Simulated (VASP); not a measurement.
# MnO (R-3m) in VASP: single point with PBE

Aim: the single point of MnO with PBE.

All numbers are computed with VASP 6.6.1; they aren't measurements. Logs are shortened: lines on timing, memory, paths and dates and some standing lists are left out, and cuts for length are marked.

### 1 The cell of the first run

The structure is trigonal, space group R-3m (No. 166). Conventional cell: a = 3.093 Å, b = 3.093 Å, c = 6.101 Å, α = 90.00°, β = 90.00°, γ = 120.00°. Within 2.8 Å of Mn (site symmetry -3m) lie 6 O at 2.06 Å and 6 Mn at 2.71 Å. O (site symmetry -3m) has 6 Mn at 2.06 Å and 6 O at 2.71 Å within 2.8 Å.

### 2 Single point, PBE

POSCAR

```
MnO
1.0
    1.5467133207      0.8929953534      2.0335968973
   -1.5467133207      0.8929953534      2.0335968973
    0.0000000000     -1.7859907028      2.0335968991
Mn O
1 1
Direct
    1.0000000000      0.0000000000      0.0000000000
    0.5000000000      0.5000000000      0.5000000000
```

INCAR.step1

```
PREC     = Accurate       # precision mode
ENCUT    = 520            # plane-wave cutoff, eV
EDIFF    = 1E-6           # SCF threshold, eV
ISMEAR   = 0              # smearing method
SIGMA    = 0.05           # smearing width, eV
LREAL    = False          # projectors in reciprocal space
LASPH    = True           # aspherical terms in the spheres
NELM     = 100            # most SCF steps
ALGO     = Normal         # electronic algorithm
ISIF     = 2              # what is computed and relaxed
LWAVE    = False          # write WAVECAR
LCHARG   = True           # write CHGCAR
LMAXMIX  = 4              # l up to which the mixer works
GGA      = PE             # functional
NBANDS   = 16             # bands
```

KPOINTS.step1

```
regular mesh
0
Gamma
  14 14 14
```

INCAR.step2

```
PREC     = Accurate       # precision mode
ENCUT    = 520            # plane-wave cutoff, eV
EDIFF    = 1E-6           # SCF threshold, eV
ISMEAR   = -5             # smearing method
SIGMA    = 0.05           # smearing width, eV
LREAL    = False          # projectors in reciprocal space
LASPH    = True           # aspherical terms in the spheres
NELM     = 100            # most SCF steps
ALGO     = Normal         # electronic algorithm
ISIF     = 2              # what is computed and relaxed
LWAVE    = False          # write WAVECAR
LCHARG   = False          # write CHGCAR
LMAXMIX  = 4              # l up to which the mixer works
GGA      = PE             # functional
LORBIT   = 11             # projections on sites
NBANDS   = 16             # bands
NEDOS    = 1001           # points of the DOS
ICHARG   = 11             # starting density
```

KPOINTS.step2

```
regular mesh
0
Gamma
  21 21 21
```

Potentials or basis: VASP PAW PBE potentials, release 64 (Mn_pv, O).

On the command line:

```
cat potpaw_PBE.64/Mn_pv/POTCAR potpaw_PBE.64/O/POTCAR > POTCAR
cp INCAR.step1 INCAR
cp KPOINTS.step1 KPOINTS
mpirun -np 1 vasp_std > vasp.out
cp INCAR.step2 INCAR
cp KPOINTS.step2 KPOINTS
mpirun -np 1 vasp_std > vasp.out
```

OUTCAR:

```text
PREC = Accurate
   ENCUT = 520
   EDIFF = 1E-6
   ISMEAR = -5
   LREAL = False
   LASPH = True
   NELM = 100
   ISIF = 2
   GGA = PE
   LORBIT = 11
   ICHARG = 11

 ion  position               nearest neighbor table
   1  0.000  0.000  0.000-   2 2.06   2 2.06   2 2.06   2 2.06   2 2.06   2 2.06
   2  0.500  0.500  0.500-   1 2.06   1 2.06   1 2.06   1 2.06   1 2.06   1 2.06

  LATTYP: Found a trigonal (rhomboedric) cell.
 ALAT       =     2.7065252887
 COS(alpha) =     0.3468311442

  Lattice vectors:

 A1 = (   1.5467133207,   0.8929953534,   2.0335968973)
 A2 = (  -1.5467133207,   0.8929953534,   2.0335968973)
 A3 = (   0.0000000000,  -1.7859907028,   2.0335968991)

Analysis of symmetry for initial positions (statically):
=====================================================================
 Subroutine PRICEL returns:
 Original cell was already a primitive cell.

 Routine SETGRP: Setting up the symmetry group for a
 trigonal (rhombohedral) supercell.

 Subroutine GETGRP returns: Found 12 space group operations
 (whereof 12 operations were pure point group operations)
 out of a pool of 12 trial point group operations.

The static configuration has the point symmetry D_3d.

Analysis of symmetry for dynamics (positions and initial velocities):
=====================================================================
 Subroutine PRICEL returns:
 Original cell was already a primitive cell.

 Routine SETGRP: Setting up the symmetry group for a
 trigonal (rhombohedral) supercell.

 Subroutine GETGRP returns: Found 12 space group operations
 (whereof 12 operations were pure point group operations)
 out of a pool of 12 trial point group operations.

The dynamic configuration has the point symmetry D_3d.

 Subroutine INISYM returns: Found 12 space group operations
 (whereof 12 operations are pure point group operations),
 and found     1 'primitive' translations

----------------------------------------------------------------------------------------

                                     Primitive cell

  volume of cell :      16.8529

  direct lattice vectors                    reciprocal lattice vectors
     1.546713321  0.892995353  2.033596897     0.323266111  0.186637776  0.163913179
    -1.546713321  0.892995353  2.033596897    -0.323266111  0.186637776  0.163913179
     0.000000000 -1.785990703  2.033596899     0.000000000 -0.373275552  0.163913180

  length of vectors
     2.706525289  2.706525289  2.706525289     0.407679002  0.407679002  0.407679002

  position of ions in fractional coordinates (direct lattice)
     0.000000000  0.000000000  0.000000000
     0.500000000  0.500000000  0.500000000

  ion indices of the primitive-cell ions
   primitive index   ion index
                 1           1
                 2           2

----------------------------------------------------------------------------------------

 KPOINTS: regular mesh

Automatic generation of k-mesh.
 Grid dimensions read from file:
 generate k-points for:   21   21   21

 Generating k-lattice:

  Cartesian coordinates                     Fractional coordinates (reciprocal lattice)
     0.015393624  0.008887513  0.007805389     0.047619048  0.000000000 -0.000000000
    -0.015393624  0.008887513  0.007805389     0.000000000  0.047619048 -0.000000000
     0.000000000 -0.017775026  0.007805390     0.000000000  0.000000000  0.047619048

  Length of vectors
     0.019413286  0.019413286  0.019413286

  Shift w.r.t. Gamma in fractional coordinates (k-lattice)
     0.000000000  0.000000000  0.000000000

 TETIRR: Found   4641 inequivalent tetrahedra from    55566

 Subroutine IBZKPT returns following result:
 ===========================================

 Found    891 irreducible k-points:

 Following reciprocal coordinates:
            Coordinates               Weight
  0.000000  0.000000  0.000000      1.000000
  0.047619 -0.000000  0.000000      6.000000
  0.095238  0.000000  0.000000      6.000000
  0.142857  0.000000  0.000000      6.000000
  0.190476  0.000000  0.000000      6.000000
  0.238095  0.000000 -0.000000      6.000000
[... 16 lines left out ...]
 -0.428571  0.047619 -0.000000     12.000000
 -0.380952  0.047619  0.000000     12.000000
 [... further k-points ...]
   k-points           NKPTS =    891   k-points in BZ     NKDIM =    891   number of bands    NBANDS=     16
   number of dos      NEDOS =   1001   number of ions     NIONS =      2
   total plane-waves  NPLWV =   8000
   dimension x,y,z NGX =    20 NGY =   20 NGZ =   20
   dimension x,y,z NGXF=    40 NGYF=   40 NGZF=   40
   ions per type =               1   1
   NGX,Y,Z   is equivalent  to a cutoff of  12.28, 12.28, 12.28 a.u.
   NGXF,Y,Z  is equivalent  to a cutoff of  24.57, 24.57, 24.57 a.u.
 SYSTEM =  unknown system
   PREC   = accura    normal or accurate (medium, high low for compatibility)
   ISTART =      0    job   : 0-new  1-cont  2-samecut
   ICHARG =     11    charge: 1-file 2-atom 10-const
   ISPIN  =      1    spin polarized calculation?
   LNONCOLLINEAR =      F non collinear calculations
   LSORBIT =      F    spin-orbit coupling
   LASPH  =      T    aspherical Exc in radial PAW
   ENCUT  =  520.0 eV  38.22 Ry    6.18 a.u.   5.03  5.03  5.03*2*pi/ulx,y,z
   NELM   =    100;   NELMIN=  2; NELMDL=  0     # of ELM steps
   EDIFF  = 0.1E-05   stopping-criterion for ELM
   LREAL  =      F    real-space projection
   EDIFFG = 0.1E-04   stopping-criterion for IOM
   NSW    =      0    number of steps for IOM
   IBRION =     -1    ionic relax: 0-MD 1-quasi-New 2-CG
   NFREE  =      0    steps in history (QN), initial steepest desc. (CG)
   ISIF   =      2    stress and relaxation
   ISYM   =      2    0-nonsym 1-usesym 2-fastsym
   POTIM  = 0.5000    time-step for ionic-motion
   TEBEG  =    0.0;   TEEND  =   0.0 temperature during run
   PSTRESS=    0.0 pullay stress
   NELECT =      19.0000    total number of electrons
   NUPDOWN=      -1.0000    fix difference up-down
   EMIN   =  10.00;   EMAX   =-10.00  energy-range for DOS
   EFERMI =   0.00;   METHOD = LEGACY
   ISMEAR =    -5;   SIGMA  =   0.05  broadening in eV -4-tet -1-fermi 0-gaus
   EFERMI_NEDOS =   21; number of points for ismear=-14 and -15
   IALGO  =     38    algorithm
   IMIX   =      4    mixing-type and parameters
     AMIX     =   0.40;   BMIX     =  1.00
     AMIX_MAG =   1.60;   BMIX_MAG =  1.00
  volume/ion in A,a.u.               =       8.43        56.86
  Fermi-wavevector in a.u.,A,eV,Ry     =   1.703862  3.219832 39.499677  2.903144
  Thomas-Fermi vector in A             =   2.783371
   LORBIT       =     11    0 simple, 1 ext, 2 COOP (PROOUT), +10 PAW based schemes
   GGA     = PE    functional components
   LHFCALC =     F    Hartree Fock is set to
   AEXX    =    0.0000 exact exchange contribution
   IVDW    =     0    specifies the selected vdW correction
   LEPSILON=     F    determine dielectric tensor
   LRPA    =     F    only Hartree local field effects (RPA)
 non-spin polarized calculation
 Fermi weights with tetrahedron method with Bloechl corrections
  energy-cutoff  :      520.00
  volume of cell :       16.85
 maximum number of plane-waves:       467

 number of electron      18.9999976 magnetization

 Free energy of the ion-electron system (eV)
  ---------------------------------------------------
  ext. energy  EPLUGINS =         0.00000000
  ---------------------------------------------------
  free energy    TOTEN  =       -14.98494197 eV

  energy without entropy =      -14.98494197  energy(sigma->0) =      -14.98494197

 E-fermi :  10.5405     XC(G=0): -13.6037

 val. band max:       10.5585261596   @ k =   0.3810   0.3810   0.1429
 cond. band min:      10.4830169224   @ k =   0.1429   0.0000   0.0000
 fundamental gap:     -0.0755092371
 Fermi energy:        10.5404861741

 k-point     1 :       0.0000    0.0000    0.0000
  band No.  band energies     occupation
      1     -37.8967      2.00000
      2     -37.8967      2.00000
      3     -37.6279      2.00000
      4     -11.7807      2.00000
      5       5.5781      2.00000
      6       5.5781      2.00000
[... 8 lines left out ...]
     15      28.6898      0.00000
     16      28.6898      0.00000

 k-point     2 :       0.0476   -0.0000    0.0000
  band No.  band energies     occupation
      1     -37.9002      2.00000
      2     -37.8966      2.00000
      3     -37.6298      2.00000
      4     -11.7525      2.00000
      5       5.4096      2.00000
      6       5.4862      2.00000
[... 8 lines left out ...]
     15      28.6323      0.00000
     16      28.9000      0.00000

 k-point     3 :       0.0952    0.0000    0.0000
  band No.  band energies     occupation
      1     -37.9105      2.00000
      2     -37.8962      2.00000
      3     -37.6353      2.00000
      4     -11.6695      2.00000
      5       4.9469      2.00000
      6       5.2459      2.00000
[... 8 lines left out ...]
     15      28.4510      0.00000
     16      29.3876      0.00000

 k-point     4 :       0.1429    0.0000    0.0000
  band No.  band energies     occupation
      1     -37.9273      2.00000
      2     -37.8956      2.00000
      3     -37.6432      2.00000
      4     -11.5365      2.00000
      5       4.3016      2.00000
      6       4.9255      2.00000
[... 8 lines left out ...]
     15      28.1288      0.00000
     16      30.0038      0.00000

 k-point     5 :       0.1905    0.0000    0.0000
  band No.  band energies     occupation
      1     -37.9496      2.00000
      2     -37.8948      2.00000
      3     -37.6523      2.00000
      4     -11.3618      2.00000
      5       3.5809      2.00000
      6       4.5806      2.00000
[... 8 lines left out ...]
     15      27.6648      0.00000
     16      30.6813      0.00000

 k-point     6 :       0.2381    0.0000   -0.0000
  band No.  band energies     occupation
      1     -37.9758      2.00000
      2     -37.8940      2.00000
      3     -37.6612      2.00000
      4     -11.1569      2.00000
      5       2.8564      2.00000
      6       4.2468      2.00000
[... 8 lines left out ...]
     15      27.0949      0.00000
     16      31.3391      0.00000
[... 267 lines left out ...]
 k-point    21 :       0.4762    0.0476    0.0000
  band No.  band energies     occupation
      1     -38.0765      2.00000
      2     -37.8926      2.00000
      3     -37.6882      2.00000
      4     -10.3218      2.00000
      5       0.6423      2.00000
      6       3.3009      2.00000
[... 8 lines left out ...]
     15      24.9132      0.00000
     16      29.5546      0.00000

 k-point    22 :      -0.4762    0.0476    0.0000
  band No.  band energies     occupation
      1     -38.0781      2.00000
      2     -37.8930      2.00000
      3     -37.6881      2.00000
      4     -10.3027      2.00000
      5       0.6027      2.00000
      6       3.2900      2.00000
[... 8 lines left out ...]
     15      24.8384      0.00000
     16      29.4571      0.00000

 k-point    23 :      -0.4286    0.0476   -0.0000
  band No.  band energies     occupation
      1     -38.0710      2.00000
      2     -37.8937      2.00000
      3     -37.6863      2.00000
      4     -10.3599      2.00000
      5       0.7371      2.00000
      6       3.3465      2.00000
[... 8 lines left out ...]
     15      24.9423      0.00000
     16      29.5411      0.00000

 k-point    24 :      -0.3810    0.0476    0.0000
  band No.  band energies     occupation
      1     -38.0559      2.00000
      2     -37.8945      2.00000
      3     -37.6828      2.00000
      4     -10.4855      2.00000
      5       1.0352      2.00000
      6       3.4686      2.00000
[... 8 lines left out ...]
     15      25.2098      0.00000
     16      29.7889      0.00000

 [... further k-points ...]

------------------------ aborting loop because EDIFF is reached ----------------------------------------

  FORCE on cell =-STRESS in cart. coord.  units (eV):
  Direction    XX          YY          ZZ          XY          YZ          ZX
  --------------------------------------------------------------------------------------
  -------------------------------------------------------------------------------------
  Total        0.1358436      0.1358436      0.0656201      0.0000000     -0.0000000      0.0000000
  in kB       12.9144125     12.9144125      6.2383911      0.0000000     -0.0000000      0.0000000
  external PRESSURE =      10.6890720 kB  Pullay stress =       0.0000000 kB

 VOLUME and BASIS-vectors are now :
 -----------------------------------------------------------------------------
  energy-cutoff  :      520.00
  volume of cell :       16.85
      direct lattice vectors                 reciprocal lattice vectors
     1.546713321  0.892995353  2.033596897     0.323266111  0.186637776  0.163913179
    -1.546713321  0.892995353  2.033596897    -0.323266111  0.186637776  0.163913179
     0.000000000 -1.785990703  2.033596899     0.000000000 -0.373275552  0.163913180

 POSITION                                       TOTAL-FORCE (eV/Angst)
 -----------------------------------------------------------------------------------
      0.00000      0.00000      0.00000         0.000000      0.000000      0.000000
      0.00000      0.00000      3.05040        -0.000000     -0.000000     -0.000000
 -----------------------------------------------------------------------------------
    total drift:                               -0.000000     -0.000000      0.000000

  FREE ENERGIE OF THE ION-ELECTRON SYSTEM (eV)
  ---------------------------------------------------
  free  energy   TOTEN  =       -14.9849419743 eV

  energy  without entropy=      -14.9849419743  energy(sigma->0) =      -14.98494197

 total charge

# of ion       s       p       d       tot
------------------------------------------
    1        0.245   6.258   5.249  11.753
    2        1.549   3.472   0.000   5.022
--------------------------------------------------
tot          1.795   9.730   5.249  16.774
```

Run time: 2.3 min. Hardware: 1 thread of Intel Xeon Platinum 8259CL at 2.50GHz (Skylake/Cascade Lake), shared host; peak memory 0.33 GiB.

Results:

```
Valence electrons inside the program's atomic spheres : Mn 11.75; O 5.02
```

Levels at points of the mesh, in eV from the Fermi level:
| k point | band 5 | band 6 | band 7 | band 8 | band 9 | band 10 | band 11 | band 12 | band 13 | band 14 |
| --- | --- | --- | --- | --- | --- | --- | --- | --- | --- | --- |
| (0.00, 0.00, 0.00) | -4.96 | -4.96 | -3.96 | -2.51 | -2.51 | -0.99 | -0.76 | -0.76 | 2.28 | 16.07 |

Caveat: an odd number of electrons without spin polarisation forces a metal; a magnetic or distorted state may lie lower; the run has no spin polarisation; semilocal functionals often make such compounds metallic where correlation or magnetic order opens a gap, which also shifts bond lengths; tetrahedron occupations give inexact forces and stress in metals. Spin polarisation is off, so any magnetic state and its effect on volume and gap are missing.
